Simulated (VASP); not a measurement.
Input of a VASP 6.6.1 run:

INCAR

```
SYSTEM = HfO2
PREC = Accurate ; ENCUT = 520
EDIFF = 1E-6 ; ISMEAR = 0
SIGMA = 0.05 ; LREAL = .FALSE.
LASPH = .TRUE. ; NELM = 80
ALGO = Normal ; ISIF = 2
LWAVE = .FALSE. ; LCHARG = .TRUE.
GGA = PE ; LELF = .TRUE.
LVHAR = .TRUE. ; NBANDS = 56
```

The input KPOINTS:

```
Automatic mesh
0
G
  6 6 2
  0 0 0
```

POSCAR

```
HfO2
1.0
   -3.6043047991      0.0000000000      0.0000000000
    0.0000000000     -3.6043047991      0.0000000000
    0.0000000000      0.0000000000     11.5279346079
Hf O
4 8
Direct
    0.5000000000      0.5000000000      0.1842033706
    0.5000000000      0.5000000000      0.6408304667
    1.0000000000      1.0000000000      0.4125169186
    1.0000000000      1.0000000000      0.8691440147
    0.0000000000      0.5000000000      0.2724475127
    0.0000000000      0.5000000000      0.7290746088
    0.5000000000      0.0000000000      0.3242727765
    0.5000000000      0.0000000000      0.7808998726
    0.5000000000      0.0000000000      0.0959592284
    0.5000000000      0.0000000000      0.5525863245
    0.0000000000      0.5000000000      0.0441339646
    0.0000000000      0.5000000000      0.5007610607
```

Potentials or basis: VASP PAW PBE potentials, release 64 (Hf_pv, O).

Launch:

```bash
$ cat potpaw_PBE.64/Hf_pv/POTCAR potpaw_PBE.64/O/POTCAR > POTCAR
$ mpirun -np 1 vasp_std > vasp.out
```

(1) What does it give for the band gap on the k mesh?

(2) What does it give for the largest force?

## Answers

(1) zero (bands 44 and 45 overlap by 0.04 eV).

(2) 4.560 eV/Å.

Caveat: the cell differs from its parent crystal (the distance across one plane changed); spin-orbit coupling is left out, which moves the levels of the heavy elements; forces of over 1 eV/Å act on the atoms, so gaps and moduli don't describe the material at rest.

The PBE single point behind this (12 atoms in its input) took 4.9 min on one MPI rank of AMD EPYC 9R45 (Zen 5). The host was shared with other jobs.
